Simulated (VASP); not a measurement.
Runs of VASP 6.6.1 on LiBe. The structure is that of space group Pm-3m (No. 221), or close to it. The cells are those of the table. 

```tsv
cell	k mesh	gap on the mesh (eV)	pressure (GPa)
a = 2.811, b = 2.811, c = 2.699 Å, 2 atoms	8 × 8 × 8	none	2.4
a = 2.811, b = 2.811, c = 2.867 Å, 2 atoms	8 × 8 × 8	none	-0.7
a = 2.811, b = 2.811, c = 2.924 Å, 2 atoms	9 × 9 × 9	none	-1.6
a = 2.811, b = 2.811, c = 2.924 Å, 2 atoms	8 × 8 × 8	none	-1.6
a = 2.811, b = 2.811, c = 2.783 Å, 2 atoms	8 × 8 × 8	none	0.8
a = 2.811, b = 2.811, c = 2.755 Å, 2 atoms	8 × 8 × 8	none	(a)
```

Alike in all rows: task single point; level PBE; potentials or basis VASP PAW PBE potentials, release 64 (Be, Li_sv); no spin polarisation; cutoff (eV) 750; smearing fermi-dirac 0.05 eV.

Question: Fill in the values left out.

Answer: (a) 1.3.

A gap of «none» marks levels without a gap at the run's occupations.

Run times: 6 timed runs behind this (PBE single point; inputs of 2 atoms) needed 11 to 32 s of wall time each (median 20 s), on one MPI rank of Intel Xeon (Emerald Rapids) or Intel Xeon 8481C. Launch command: `mpirun -np 1 vasp_std > vasp.out`. The hosts were shared, so the times are rough.
